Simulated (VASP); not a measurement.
# NbN in VASP: notebook

Runs on NbN. Level: PBE. Tasks: single point.

Program: VASP 6.6.1. These are calculated values, not measurements. Logs are shortened: lines on timing, memory, paths and dates and some standing lists are left out, and cuts for length are marked.

### Step 1. The cell of the first run

The cell holds a slab with vacuum, 36 atoms: a = 13.265 Å, b = 4.422 Å, c = 18.632 Å, α = 90.00°, β = 90.00°, γ = 90.00°.

### Step 2. Single point, PBE

The input, INCAR:

```
PREC     = Accurate       # precision mode
ENCUT    = 520            # plane-wave cutoff, eV
EDIFF    = 1E-7           # SCF threshold, eV
ISMEAR   = 0              # smearing method
SIGMA    = 0.1            # smearing width, eV
LREAL    = Auto         
LASPH    = T              # aspherical terms in the spheres
NELM     = 60             # most SCF steps
ALGO     = Normal         # electronic algorithm
ISIF     = 2              # what is computed and relaxed
LWAVE    = F              # write WAVECAR
LCHARG   = F              # write CHGCAR
LDIPOL   = T            
IDIPOL   = 3            
DIPOL    = 0.5 0.5 0.198
GGA      = PE             # functional
NBANDS   = 186            # bands
LUSENCCL = F
```

The input, KPOINTS:

```
regular mesh
0
Gamma
  3 8 1
```

The input, POSCAR:

```
NbN
1.0
   13.2646291947      0.0000000000      0.0000000000
    0.0000000000      4.4215430649      0.0000000000
    0.0000000000      0.0000000000     18.6323145973
Nb N
18 18
Direct
    0.1666666667      0.0000000000      0.0805052959
    0.1666666667      0.5000000000      0.2000606481
    0.0000000000      0.0000000000      0.2000606481
    0.0000000000      0.5000000000      0.0805052959
    0.5000000000      0.0000000000      0.0805052959
    0.5000000000      0.5000000000      0.2000606481
    0.3333333333      0.0000000000      0.2000606481
    0.3333333333      0.5000000000      0.0805052959
    0.8333333333      0.0000000000      0.0805052959
    0.8333333333      0.5000000000      0.2000606481
    0.6666666667      0.0000000000      0.2000606481
    0.6666666667      0.5000000000      0.0805052959
    0.1666666667      0.0000000000      0.3093606448
    0.0000000000      0.5000000000      0.3093606448
    0.5000000000      0.0000000000      0.3093606448
    0.3333333333      0.5000000000      0.3093606448
    0.8333333333      0.0000000000      0.3093606448
    0.6666666667      0.5000000000      0.3093606448
    0.0000000000      0.0000000000      0.0805052959
    0.0000000000      0.5000000000      0.1952856923
    0.1666666667      0.0000000000      0.1952856923
    0.1666666667      0.5000000000      0.0805052959
    0.3333333333      0.0000000000      0.0805052959
    0.3333333333      0.5000000000      0.1952856923
    0.5000000000      0.0000000000      0.1952856923
    0.5000000000      0.5000000000      0.0805052959
    0.6666666667      0.0000000000      0.0805052959
    0.6666666667      0.5000000000      0.1952856923
    0.8333333333      0.0000000000      0.1952856923
    0.8333333333      0.5000000000      0.0805052959
    0.0000000000      0.0000000000      0.3250653278
    0.1666666667      0.5000000000      0.3250653278
    0.3333333333      0.0000000000      0.3250653278
    0.5000000000      0.5000000000      0.3250653278
    0.6666666667      0.0000000000      0.3250653278
    0.8333333333      0.5000000000      0.3250653278
```

Potentials or basis: VASP PAW PBE potentials, release 64 (Nb_sv, N).

The run is started by

```
cat potpaw_PBE.64/Nb_sv/POTCAR potpaw_PBE.64/N/POTCAR > POTCAR
mpirun -np 1 vasp_std > vasp.out
```

OUTCAR:

```text
PREC = Accurate
   ENCUT = 520
   EDIFF = 1E-7
   ISMEAR = 0
   LREAL = Auto
   LASPH = T
   NELM = 60
   ISIF = 2
   GGA = PE

 ion  position               nearest neighbor table
   1  0.167  0.000  0.081-  21 2.14  23 2.21  22 2.21  22 2.21  19 2.21
   2  0.167  0.500  0.200-  24 2.21  21 2.21  21 2.21  20 2.21  22 2.23  32 2.33  16 3.01  13 3.01
                            13 3.01  14 3.01
   3  0.000  0.000  0.200-  20 2.21  20 2.21  29 2.21  21 2.21  19 2.23  31 2.33  14 3.01  14 3.01
                            17 3.01  13 3.01
   4  0.000  0.500  0.081-  20 2.14  19 2.21  19 2.21  30 2.21  22 2.21
   5  0.500  0.000  0.081-  25 2.14  26 2.21  26 2.21  27 2.21  23 2.21
   6  0.500  0.500  0.200-  25 2.21  25 2.21  28 2.21  24 2.21  26 2.23  34 2.33  15 3.01  15 3.01
                            18 3.01  16 3.01
   7  0.333  0.000  0.200-  21 2.21  24 2.21  24 2.21  25 2.21  23 2.23  33 2.33  13 3.01  16 3.01
                            16 3.01  15 3.01
   8  0.333  0.500  0.081-  24 2.14  22 2.21  23 2.21  23 2.21  26 2.21
   9  0.833  0.000  0.081-  29 2.14  27 2.21  30 2.21  30 2.21  19 2.21
  10  0.833  0.500  0.200-  28 2.21  29 2.21  29 2.21  20 2.21  30 2.23  36 2.33  18 3.01  17 3.01
                            17 3.01  14 3.01
  11  0.667  0.000  0.200-  29 2.21  28 2.21  28 2.21  25 2.21  27 2.23  35 2.33  17 3.01  18 3.01
                            18 3.01  15 3.01
[... 17 lines left out ...]
  23  0.333  0.000  0.081-   1 2.21   8 2.21   8 2.21   5 2.21   7 2.23
  24  0.333  0.500  0.195-  16 2.13   8 2.14   2 2.21   7 2.21   7 2.21   6 2.21
  25  0.500  0.000  0.195-  15 2.13   5 2.14   6 2.21   6 2.21   7 2.21  11 2.21
  26  0.500  0.500  0.081-   5 2.21   5 2.21  12 2.21   8 2.21   6 2.23
  27  0.667  0.000  0.081-   9 2.21  12 2.21  12 2.21   5 2.21  11 2.23
  28  0.667  0.500  0.195-  18 2.13  12 2.14  10 2.21  11 2.21  11 2.21   6 2.21
  29  0.833  0.000  0.195-  17 2.13   9 2.14  11 2.21  10 2.21  10 2.21   3 2.21
  30  0.833  0.500  0.081-  12 2.21   9 2.21   9 2.21   4 2.21  10 2.23
  31  0.000  0.000  0.325-  14 2.23  14 2.23  17 2.23  13 2.23   3 2.33
  32  0.167  0.500  0.325-  16 2.23  13 2.23  13 2.23  14 2.23   2 2.33
  33  0.333  0.000  0.325-  13 2.23  16 2.23  16 2.23  15 2.23   7 2.33
  34  0.500  0.500  0.325-  15 2.23  15 2.23  18 2.23  16 2.23   6 2.33
  35  0.667  0.000  0.325-  17 2.23  18 2.23  18 2.23  15 2.23  11 2.33
  36  0.833  0.500  0.325-  18 2.23  17 2.23  17 2.23  14 2.23  10 2.33

  LATTYP: Found a simple orthorhombic cell.
 ALAT       =     4.4215430649
 B/A-ratio  =     3.0000000000
 C/A-ratio  =     4.2139846483

  Lattice vectors:

 A1 = (   0.0000000000,  -4.4215430649,   0.0000000000)
 A2 = (  13.2646291947,   0.0000000000,   0.0000000000)
 A3 = (   0.0000000000,   0.0000000000,  18.6323145973)

Analysis of symmetry for initial positions (statically):
=====================================================================
 Subroutine PRICEL returns following result:

  LATTYP: Found a simple tetragonal cell.
[... 157 lines left out ...]
  volume/ion in A,a.u.               =      30.36       204.85
  Fermi-wavevector in a.u.,A,eV,Ry     =   1.091636  2.062893 16.213647  1.191669
  Thomas-Fermi vector in A             =   2.227885
   LORBIT       =      0    0 simple, 1 ext, 2 COOP (PROOUT), +10 PAW based schemes
   GGA     = PE    functional components
   LHFCALC =     F    Hartree Fock is set to
   AEXX    =    0.0000 exact exchange contribution
   IVDW    =     0    specifies the selected vdW correction
   LEPSILON=     F    determine dielectric tensor
   LRPA    =     F    only Hartree local field effects (RPA)
 non-spin polarized calculation
 Gauss-broadening in eV      SIGMA  =   0.10
  energy-cutoff  :      520.00
  volume of cell :     1092.79
 maximum number of plane-waves:     29504
 NGX is ok and might be reduce to    98

 dipolmoment           0.000000      0.000000      0.005083 electrons x Angstroem

 number of electron     324.0000005 magnetization

 dipolmoment           0.000000      0.000000     -0.041812 electrons x Angstroem

 Free energy of the ion-electron system (eV)
  ---------------------------------------------------
  ext. energy  EPLUGINS =         0.00000000
  ---------------------------------------------------
  free energy    TOTEN  =      -359.48276354 eV

  energy without entropy =     -359.35452357  energy(sigma->0) =     -359.41864355

 E-fermi :   2.6766     XC(G=0):  -5.8124

 val. band max:        2.6669164887   @ k =   0.3333   0.5000   0.0000
 cond. band min:       2.7108157220   @ k =   0.3333   0.0000   0.0000
 fundamental gap:      0.0438992333
 Fermi energy:         2.6765532798

 k-point     1 :       0.0000    0.0000    0.0000
  band No.  band energies     occupation
      1     -53.6456      2.00000
      2     -53.6224      2.00000
      3     -53.6224      2.00000
      4     -53.5794      2.00000
      5     -53.5794      2.00000
      6     -53.5593      2.00000
[... 1759 lines left out ...]
    173       3.6395      0.00000
    174       3.6395      0.00000
 [bands above 174 left out]

------------------------ aborting loop because EDIFF is reached ----------------------------------------

 vacuum level on the upper side and lower side of the slab       (xc-potential included)        -0.221        -0.206

  FORCE on cell =-STRESS in cart. coord.  units (eV):
  Direction    XX          YY          ZZ          XY          YZ          ZX
  --------------------------------------------------------------------------------------
  -------------------------------------------------------------------------------------
  Total      -44.6616937    -49.0539137     -1.2792992      0.0000000      0.0000000      0.0000000
  in kB      -65.4801989    -71.9197987     -1.8756290      0.0000000      0.0000000      0.0000000
  external PRESSURE =     -46.4252088 kB  Pullay stress =       0.0000000 kB

 VOLUME and BASIS-vectors are now :
 -----------------------------------------------------------------------------
  energy-cutoff  :      520.00
  volume of cell :     1092.79
      direct lattice vectors                 reciprocal lattice vectors
    13.264629195  0.000000000  0.000000000     0.075388462  0.000000000  0.000000000
     0.000000000  4.421543065  0.000000000     0.000000000  0.226165387  0.000000000
     0.000000000  0.000000000 18.632314597     0.000000000  0.000000000  0.053670197

 POSITION                                       TOTAL-FORCE (eV/Angst)
 -----------------------------------------------------------------------------------
      2.21077      0.00000      1.50000         0.000000     -0.000000      1.065011
      2.21077      2.21077      3.72759         0.000000      0.000000     -0.000977
      0.00000      0.00000      3.72759         0.000000      0.000000     -0.000977
      0.00000      2.21077      1.50000         0.000000     -0.000000      1.065011
      6.63231      0.00000      1.50000         0.000000     -0.000000      1.065011
      6.63231      2.21077      3.72759         0.000000      0.000000     -0.000977
[... 28 lines left out ...]
      8.84309      0.00000      6.05672         0.000000      0.000000     -0.008557
     11.05386      2.21077      6.05672        -0.000000      0.000000     -0.008557
 -----------------------------------------------------------------------------------
    total drift:                                0.000000      0.000000     -0.001587

  FREE ENERGIE OF THE ION-ELECTRON SYSTEM (eV)
  ---------------------------------------------------
  free  energy   TOTEN  =      -359.4827635353 eV

  energy  without entropy=     -359.3545235738  energy(sigma->0) =     -359.41864355

 vacuum level on the upper side and lower side of the slab         5.856         5.863
```

OSZICAR:

```text
N       E                     dE             d eps       ncg     rms          rms(c)
DAV:   1     0.401740194793E+04    0.40174E+04   -0.17468E+05  4368   0.161E+03
DAV:   2     0.136771445409E+02   -0.40037E+04   -0.39247E+04  5082   0.641E+02
DAV:   3    -0.390544806321E+03   -0.40422E+03   -0.39877E+03  5304   0.164E+02
[... 22 lines left out ...]
DAV:  26    -0.359482761641E+03   -0.21414E-05   -0.34094E-07  2896   0.113E-03    0.712E-04
DAV:  27    -0.359482762823E+03   -0.11814E-05   -0.15394E-07  2872   0.892E-04    0.544E-04
DAV:  28    -0.359482763291E+03   -0.46883E-06   -0.14770E-07  2768   0.915E-04    0.390E-04
DAV:  29    -0.359482763464E+03   -0.17229E-06   -0.46432E-08  2640   0.601E-04    0.192E-04
DAV:  30    -0.359482763535E+03   -0.71625E-07   -0.29161E-08  2584   0.510E-04
   1 F= -.35948276E+03 E0= -.35941864E+03  d E =-.128240E+00
```

stdout:

```text
[vt-gpu-ok-0:10989] opal_ifinit: socket() failed with errno=97
 Offloading initialized ...    1 GPUs detected
 POSCAR found type information on POSCAR NbN
 POSCAR found :  2 types and      36 ions
 scaLAPACK will be used selectively (only on CPU)
 LDA part: xc-table for (Slater+PW92), standard interpolation
 POSCAR, INCAR and KPOINTS ok, starting setup
 FFT: planning ... GRIDC
 FFT: planning ... GRID_SOFT
 FFT: planning ... GRID
 WAVECAR not read
 entering main loop
```

It took 5.7 min on 1 × NVIDIA H100 80GB with 1 thread of Intel Xeon Platinum 8481C at 2.70GHz (Sapphire Rapids), shared host; peak memory 2.4 GiB.

What came out:

| Property | Result |
| --- | --- |
| Free energy | -359.4828 eV |
| Largest force | 1.065 eV/Å |
| Band gap on the k mesh | zero (bands 162 and 163 overlap by 0.96 eV) |

Forces on the atoms (eV/Å):
```
Nb   0.000  0.000  1.065
Nb   0.000  0.000 -0.001
Nb   0.000  0.000 -0.001
Nb   0.000  0.000  1.065
Nb   0.000  0.000  1.065
Nb   0.000  0.000 -0.001
Nb   0.000  0.000 -0.001
Nb   0.000  0.000  1.065
Nb   0.000  0.000  1.065
Nb   0.000  0.000 -0.001
Nb   0.000  0.000 -0.001
Nb   0.000  0.000  1.065
Nb   0.000  0.000 -0.023
Nb   0.000  0.000 -0.023
Nb   0.000  0.000 -0.023
Nb   0.000  0.000 -0.023
Nb   0.000  0.000 -0.023
Nb   0.000  0.000 -0.023
N    0.000  0.000 -1.033
N    0.000  0.000  0.001
N    0.000  0.000  0.001
N    0.000  0.000 -1.033
N    0.000  0.000 -1.033
N    0.000  0.000  0.001
N    0.000  0.000  0.001
N    0.000  0.000 -1.033
N    0.000  0.000 -1.033
N    0.000  0.000  0.001
N    0.000  0.000  0.001
N    0.000  0.000 -1.033
N    0.000  0.000 -0.009
N    0.000  0.000 -0.009
N    0.000  0.000 -0.009
N    0.000  0.000 -0.009
N    0.000  0.000 -0.009
N    0.000  0.000 -0.009
```

### Step 3. Single point, PBE

INCAR is that of step 2.

KPOINTS is that of step 2.

The input, POSCAR:

```
NbN
1.0
   13.2646291963      0.0000000000      0.0000000000
    0.0000000000      4.4215430654      0.0000000000
    0.0000000000      0.0000000000     18.6323145981
Nb N
18 18
Direct
    0.1666666667      0.0000000000      0.0805052959
    0.1666666667      0.5000000000      0.2000606475
    0.0000000000      0.0000000000      0.2000606475
    0.0000000000      0.5000000000      0.0805052959
    0.5000000000      0.0000000000      0.0805052959
    0.5000000000      0.5000000000      0.2000606475
    0.3333333333      0.0000000000      0.2000606475
    0.3333333333      0.5000000000      0.0805052959
    0.8333333333      0.0000000000      0.0805052959
    0.8333333333      0.5000000000      0.2000606475
    0.6666666667      0.0000000000      0.2000606475
    0.6666666667      0.5000000000      0.0805052959
    0.1666666667      0.0000000000      0.3093606397
    0.0000000000      0.5000000000      0.3093606397
    0.5000000000      0.0000000000      0.3093606397
    0.3333333333      0.5000000000      0.3093606397
    0.8333333333      0.0000000000      0.3093606397
    0.6666666667      0.5000000000      0.3093606397
    0.0000000000      0.0000000000      0.0805052959
    0.0000000000      0.5000000000      0.1952856925
    0.1666666667      0.0000000000      0.1952856925
    0.1666666667      0.5000000000      0.0805052959
    0.3333333333      0.0000000000      0.0805052959
    0.3333333333      0.5000000000      0.1952856925
    0.5000000000      0.0000000000      0.1952856925
    0.5000000000      0.5000000000      0.0805052959
    0.6666666667      0.0000000000      0.0805052959
    0.6666666667      0.5000000000      0.1952856925
    0.8333333333      0.0000000000      0.1952856925
    0.8333333333      0.5000000000      0.0805052959
    0.0000000000      0.0000000000      0.3250653252
    0.1666666667      0.5000000000      0.3250653252
    0.3333333333      0.0000000000      0.3250653252
    0.5000000000      0.5000000000      0.3250653252
    0.6666666667      0.0000000000      0.3250653252
    0.8333333333      0.5000000000      0.3250653252
```

Potentials or basis: VASP PAW PBE potentials, release 64 (Nb_sv, N).

The run is started by

```
cat potpaw_PBE.64/Nb_sv/POTCAR potpaw_PBE.64/N/POTCAR > POTCAR
mpirun -np 1 vasp_std > vasp.out
```

Run time: 5.7 min. Hardware: 1 × NVIDIA H100 80GB with 1 thread of Intel Xeon Platinum 8481C at 2.70GHz (Sapphire Rapids), shared host; peak memory 2.5 GiB.

Results (log left out):

- Free energy: -359.4828 eV
- Largest force: 1.065 eV/Å
- Band gap on the k mesh: zero (bands 162 and 163 overlap by 0.96 eV)

Forces on the atoms (eV/Å):
```
Nb   0.000  0.000  1.065
Nb   0.000  0.000 -0.001
Nb   0.000  0.000 -0.001
Nb   0.000  0.000  1.065
Nb   0.000  0.000  1.065
Nb   0.000  0.000 -0.001
Nb   0.000  0.000 -0.001
Nb   0.000  0.000  1.065
Nb   0.000  0.000  1.065
Nb   0.000  0.000 -0.001
Nb   0.000  0.000 -0.001
Nb   0.000  0.000  1.065
Nb   0.000  0.000 -0.023
Nb   0.000  0.000 -0.023
Nb   0.000  0.000 -0.023
Nb   0.000  0.000 -0.023
Nb   0.000  0.000 -0.023
Nb   0.000  0.000 -0.023
N    0.000  0.000 -1.033
N    0.000  0.000  0.001
N    0.000  0.000  0.001
N    0.000  0.000 -1.033
N    0.000  0.000 -1.033
N    0.000  0.000  0.001
N    0.000  0.000  0.001
N    0.000  0.000 -1.033
N    0.000  0.000 -1.033
N    0.000  0.000  0.001
N    0.000  0.000  0.001
N    0.000  0.000 -1.033
N    0.000  0.000 -0.009
N    0.000  0.000 -0.009
N    0.000  0.000 -0.009
N    0.000  0.000 -0.009
N    0.000  0.000 -0.009
N    0.000  0.000 -0.009
```

Levels at points of the mesh, in eV from the Fermi level:
```csv
k point,band 162,band 163,band 164,band 165,band 166,band 167
"(0.00, 0.00, 0.00)",-0.54,-0.39,-0.39,-0.14,-0.14,-0.12
"(0.00, 0.50, 0.00)",0.57,0.66,0.66,0.66,0.66,0.84
```

The gap in the log of VASP goes by the Fermi energy; the results here count the filled bands.